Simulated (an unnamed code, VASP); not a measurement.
## One calculation of V2O5, two programs

```
V O
1.0
    -3.12694    3.30983    2.39677
     3.12694   -3.30983    2.39677
     3.12694    3.30983   -2.39677
V O
2 5
Direct
  0.56669 0.56669 0.00000
  0.91160 0.41160 0.50000
  0.78110 0.55607 0.77497
  0.56828 0.35973 0.20854
  0.15119 0.35973 0.79146
  0.24296 0.74296 0.50000
  0.78110 0.00613 0.22503
```

Change from the starting cell: the structure that the rattled cell fell into.

Alike in both runs: task single point; functional PBE; k mesh 4 × 4 × 4; occupations gaussian, width 0.1 eV; no spin polarisation.

|  | VASP | unnamed code |
| --- | --- | --- |
| version | VASP 6.6.1 | unnamed code |
| potentials or method | VASP PAW PBE potentials, release 64 (V_sv, O), cutoff 520 eV | scalar-relativistic, plane waves, PAW |
| valence electrons in the cell | 56 | 56 |

The unnamed code gave:

- gap on the k mesh at the Fermi level (eV): 1.27
- least direct gap on the mesh (eV): 1.27
- pressure (GPa): 0.0
- traceless stress, the component that is largest in VASP (GPa): -0.10
- rms of the force components (eV/Å): 0.019

**Question.** What did VASP give for the same quantities?

**Answer.** gap on the k mesh at the Fermi level (eV): 1.25; least direct gap on the mesh (eV): 1.25; pressure (GPa): 1.0; traceless stress, the component that is largest in VASP (GPa): 0.51; rms of the force components (eV/Å): 0.148.

Atom by atom the forces differ by 0.150 eV/Å (rms over components). One of these differences is far larger than is usual between the two programs; its cause wasn't traced.

Cost of the runs:

- unnamed code: 1.6 s of wall time on 1 thread of an AMD EPYC 9R45 (Zen 5), started by `dft run input.yaml --threads 1 --pin off --max-ram 2560MiB --backend cpu --events-out ev --progress --plain --runs-dir out`.

Each time is that of a single run on a host shared with other jobs, which can slow it. A time includes anything else that the run computed. The unnamed code was a development build. These times show the scale of the cost.
